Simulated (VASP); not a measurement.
# Cd (Imma) in VASP: electric field gradients with PBE

Aim: the electric field gradients of Cd with PBE.

Program: VASP 6.6.1. These are calculated values, not measurements. Logs are shortened: lines on timing, memory, paths and dates and some standing lists are left out, and cuts for length are marked.

### 1 The cell of the first run

The structure is orthorhombic, space group Imma (No. 74). The conventional cell has a = 4.724 Å, b = 4.724 Å, c = 6.680 Å, α = 90.00°, β = 90.00°, γ = 90.00°. Cd (site symmetry mm2) has 4 Cd at 2.85 to 2.94 Å within 3.8 Å.

### 2 Electric field gradients, PBE (atom 1 (Cd) moved by [0.08, 0.0, 0.0] A)

Contents of INCAR:

```
ALGO     = Normal         # electronic algorithm
EDIFF    = 1E-8           # SCF threshold, eV
ENCUT    = 400            # plane-wave cutoff, eV
GGA      = PE             # functional
GGA_COMPAT= F            
ISIF     = 2              # what is computed and relaxed
ISMEAR   = -1             # smearing method
LASPH    = T              # aspherical terms in the spheres
LCHARG   = F              # write CHGCAR
LEFG     = T            
LREAL    = F              # projectors in reciprocal space
LWAVE    = F              # write WAVECAR
NBANDS   = 19             # bands
NELM     = 120            # most SCF steps
PREC     = Accurate       # precision mode
SIGMA    = 0.08           # smearing width, eV
```

Contents of KPOINTS:

```
k-points
0
Gamma
  9 9 9
```

Contents of POSCAR:

```
Cd
1.0
    0.0000000000      3.3401201193      3.3401201193
    3.3401201193      0.0000000000      3.3401201193
    3.3401201193      3.3401201193      0.0000000000
Cd
2
Direct
   -0.0119756172      0.0119756172      0.0119756172
    0.2500000000      0.2500000000      0.2500000000
```

Potentials or basis: VASP PAW PBE potentials, release 64 (Cd).

Started as:

```
$ cat potpaw_PBE.64/Cd/POTCAR > POTCAR
$ mpirun -np 1 vasp_std > vasp.out
```

OUTCAR:

```text
EDIFF = 1E-8
   ENCUT = 400
   GGA = PE
   ISIF = 2
   ISMEAR = -1
   LASPH = T
   LREAL = F
   NELM = 120
   PREC = Accurate

 ion  position               nearest neighbor table
   1  0.988  0.012  0.012-   2 2.85   2 2.85   2 2.94   2 2.94
   2  0.250  0.250  0.250-   1 2.85   1 2.85   1 2.94   1 2.94

  LATTYP: Found a face centered cubic cell.
 ALAT       =     6.6802402386

  Lattice vectors:

 A1 = (   0.0000000000,   3.3401201193,   3.3401201193)
 A2 = (   3.3401201193,   0.0000000000,   3.3401201193)
 A3 = (   3.3401201193,   3.3401201193,   0.0000000000)

Analysis of symmetry for initial positions (statically):
=====================================================================
 Subroutine PRICEL returns:
 Original cell was already a primitive cell.

 Routine SETGRP: Setting up the symmetry group for a
 face centered cubic supercell.

 Subroutine GETGRP returns: Found  8 space group operations
 (whereof  4 operations were pure point group operations)
 out of a pool of 48 trial point group operations.

The static configuration has the point symmetry C_2v.
 The point group associated with its full space group is D_2h.

Analysis of symmetry for dynamics (positions and initial velocities):
=====================================================================
 Subroutine PRICEL returns:
 Original cell was already a primitive cell.

 Routine SETGRP: Setting up the symmetry group for a
 face centered cubic supercell.

 Subroutine GETGRP returns: Found  8 space group operations
 (whereof  4 operations were pure point group operations)
 out of a pool of 48 trial point group operations.

The dynamic configuration has the point symmetry C_2v.
 The point group associated with its full space group is D_2h.

 Subroutine INISYM returns: Found  8 space group operations
 (whereof  4 operations are pure point group operations),
 and found     1 'primitive' translations

----------------------------------------------------------------------------------------

                                     Primitive cell

  volume of cell :      74.5274

  direct lattice vectors                    reciprocal lattice vectors
     0.000000000  3.340120119  3.340120119    -0.149695215  0.149695215  0.149695215
[... 121 lines left out ...]
   NGX = 15   NGY = 15   NGZ = 15

 number of electron      23.9999989 magnetization

 Free energy of the ion-electron system (eV)
  ---------------------------------------------------
  ext. energy  EPLUGINS =         0.00000000
  ---------------------------------------------------
  free energy    TOTEN  =        -0.84237253 eV

  energy without entropy =       -0.81501240  energy(sigma->0) =       -0.82869246

 E-fermi :   0.1023     XC(G=0):  -8.1243

 val. band max:        0.0864439078   @ k =   0.0000   0.3333   0.2222
 cond. band min:       0.1054470661   @ k =  -0.2222   0.3333   0.1111
 fundamental gap:      0.0190031582
 Fermi energy:         0.1023435511

 k-point     1 :       0.0000    0.0000    0.0000
  band No.  band energies     occupation
      1      -9.0476      2.00000
      2      -9.0295      2.00000
      3      -8.9909      2.00000
      4      -8.9734      2.00000
      5      -8.9673      2.00000
      6      -8.3422      2.00000
[... 505 lines left out ...]
      6      -8.4487      2.00000
[... 11 lines left out ...]
     18       8.2213      0.00000
     19      10.3987      0.00000

 [... further k-points ...]

------------------------ aborting loop because EDIFF is reached ----------------------------------------

  FORCE on cell =-STRESS in cart. coord.  units (eV):
  Direction    XX          YY          ZZ          XY          YZ          ZX
  --------------------------------------------------------------------------------------
  -------------------------------------------------------------------------------------
  Total       -0.1846102     -0.1516529     -0.1516529      0.0000000      0.3651351      0.0000000
  in kB       -3.9687164     -3.2602069     -3.2602069      0.0000000      7.8496072      0.0000000
  external PRESSURE =      -3.4963767 kB  Pullay stress =       0.0000000 kB

 VOLUME and BASIS-vectors are now :
 -----------------------------------------------------------------------------
  energy-cutoff  :      400.00
  volume of cell :       74.53
      direct lattice vectors                 reciprocal lattice vectors
     0.000000000  3.340120119  3.340120119    -0.149695215  0.149695215  0.149695215
     3.340120119  0.000000000  3.340120119     0.149695215 -0.149695215  0.149695215
     3.340120119  3.340120119  0.000000000     0.149695215  0.149695215 -0.149695215

 POSITION                                       TOTAL-FORCE (eV/Angst)
 -----------------------------------------------------------------------------------
      0.08000      3.34012      3.34012        -0.166118      0.000000      0.000000
      1.67006      1.67006      1.67006         0.166118      0.000000      0.000000
 -----------------------------------------------------------------------------------
    total drift:                                0.000015     -0.000000     -0.000000

  FREE ENERGIE OF THE ION-ELECTRON SYSTEM (eV)
  ---------------------------------------------------
  free  energy   TOTEN  =        -0.8423725308 eV

  energy  without entropy=       -0.8150123976  energy(sigma->0) =       -0.82869246

 Electric field gradients (V/A^2)
---------------------------------------------------------------------
 ion       V_xx      V_yy      V_zz      V_xy      V_xz      V_yz
---------------------------------------------------------------------
   1       0.549    -0.275    -0.275     0.001     0.001   -14.105
   2       0.549    -0.275    -0.275     0.002     0.002   -14.103
---------------------------------------------------------------------

 Electric field gradients after diagonalization (V/A^2)
 (convention: |V_zz| > |V_xx| > |V_yy|)
----------------------------------------------------------------------
 ion       V_xx      V_yy      V_zz     asymmetry (V_yy - V_xx)/ V_zz
----------------------------------------------------------------------
   1      13.830     0.549   -14.379       0.924
   2      13.828     0.549   -14.378       0.924
----------------------------------------------------------------------

           NMR quadrupolar parameters

 Cq : quadrupolar parameter    Cq=e*Q*V_zz/h
 eta: asymmetry parameters     (V_yy - V_xx)/ V_zz
 Q  : nuclear electric quadrupole moment in mb (millibarn)
----------------------------------------------------------------------
 ion       Cq(MHz)       eta       Q (mb)
----------------------------------------------------------------------
   1      -0.035       0.924       1.000
   2      -0.035       0.924       1.000
----------------------------------------------------------------------
```

stdout:

```text
POSCAR found type information on POSCAR Cd
 POSCAR found :  1 types and       2 ions
 scaLAPACK will be used
 LDA part: xc-table for (Slater+PW92), standard interpolation
 POSCAR, INCAR and KPOINTS ok, starting setup
 FFT: planning ... GRIDC
 FFT: planning ... GRID_SOFT
 FFT: planning ... GRID
 WAVECAR not read
 entering main loop
ion   1

ion   2
```

Wall time 2.4 min (1 thread of Intel Xeon 8481C, shared host); peak memory 0.23 GiB.

What came out:

* Free energy: -0.8424 eV
* Pressure: -0.3 GPa
* Largest force: 0.166 eV/Å
* Band gap on the k mesh: zero (bands 12 and 13 overlap by 4.51 eV)
* Largest electric field gradient by atom: Cd -14.4 V/Å²

Forces in eV/Å, atoms in the order of the input:
```
Cd  -0.166  0.000  0.000
Cd   0.166  0.000  0.000
```

Stress tensor (GPa, compression positive):
```
-0.40  0.00  0.00
 0.00 -0.33  0.78
 0.00  0.78 -0.33
```

Electric field gradients, principal values (V/Å²):
```tsv
atom	least	middle	greatest (by size)
1 Cd	0.549	13.830	-14.379
2 Cd	0.549	13.828	-14.378
```

Caveat: the cell differs from its parent crystal (atom 1 (Cd) moved by [0.08, 0.0, 0.0] A); without QUAD_EFG the Cq values of the log hold for a quadrupole moment of 1 mb, not for the nuclei.
